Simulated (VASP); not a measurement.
Input of a VASP 6.6.1 run:

The input INCAR:

```
SYSTEM = SiO2
PREC     = Accurate       ! precision mode
ENCUT    = 600            ! plane-wave cutoff, eV
EDIFF    = 1E-6           ! SCF threshold, eV
ISMEAR   = -1             ! smearing method
SIGMA    = 0.02           ! smearing width, eV
LREAL    = .FALSE.        ! projectors in reciprocal space
LASPH    = .TRUE.         ! aspherical terms in the spheres
NELM     = 100            ! most SCF steps
ALGO     = Normal         ! electronic algorithm
ISIF     = 3              ! what is computed and relaxed
LWAVE    = .FALSE.        ! write WAVECAR
LCHARG   = .FALSE.        ! write CHGCAR
GGA      = PE             ! functional
IBRION   = 2              ! ionic algorithm
NSW      = 80             ! ionic steps
EDIFFG   = -0.005         ! ionic threshold
```

Contents of KPOINTS:

```
Automatic mesh
0
G
  6 6 8
  0 0 0
```

Contents of POSCAR:

```
SiO2
1.0
    4.4009592100      0.0000000000      0.0000000000
    0.0000000000      4.4009592100      0.0000000000
    0.0000000000      0.0000000000      2.9625634200
Si O
2 4
Direct
    0.5000000000      0.5000000000      0.5000000000
    0.0000000000      0.0000000000      0.0000000000
    0.1940277000      0.8059723000      0.5000000000
    0.8059723000      0.1940277000      0.5000000000
    0.3059723000      0.3059723000      0.0000000000
    0.6940277000      0.6940277000      0.0000000000
```

Potentials or basis: VASP PAW PBE potentials, release 64 (Si, O).

Command:

```console
$ cat potpaw_PBE.64/Si/POTCAR potpaw_PBE.64/O/POTCAR > POTCAR
$ mpirun -np 1 vasp_std > vasp.out
```

Q: What does it give for the relaxed cell?

A: a = 4.230 Å, b = 4.230 Å, c = 2.693 Å, α = 90.00°, β = 90.00°, γ = 90.00°.

Q: Estimate the relaxed volume.

A: 8.03 Å³/atom.

Q: Estimate the band gap on the k mesh.

A: 5.04 eV.

Final structure:
```
CELL_PARAMETERS angstrom
4.22974 0.00000 0.00000
0.00000 4.22974 0.00000
0.00000 0.00000 2.69291
ATOMIC_POSITIONS crystal
Si 0.50000 0.50000 0.50000
Si 0.00000 0.00000 0.00000
O 0.19329 0.80671 0.50000
O 0.80671 0.19329 0.50000
O 0.30671 0.30671 0.00000
O 0.69329 0.69329 0.00000
```

Caveat: the volume moved by over 15 % at a fixed basis, so the end points are rough. A k mesh can miss the band edges.

The PBE cell relaxation behind this (6 atoms in its input) took 1.8 min of wall time on one MPI rank of Intel Xeon 6975P-C (Granite Rapids). The host was shared with other jobs.
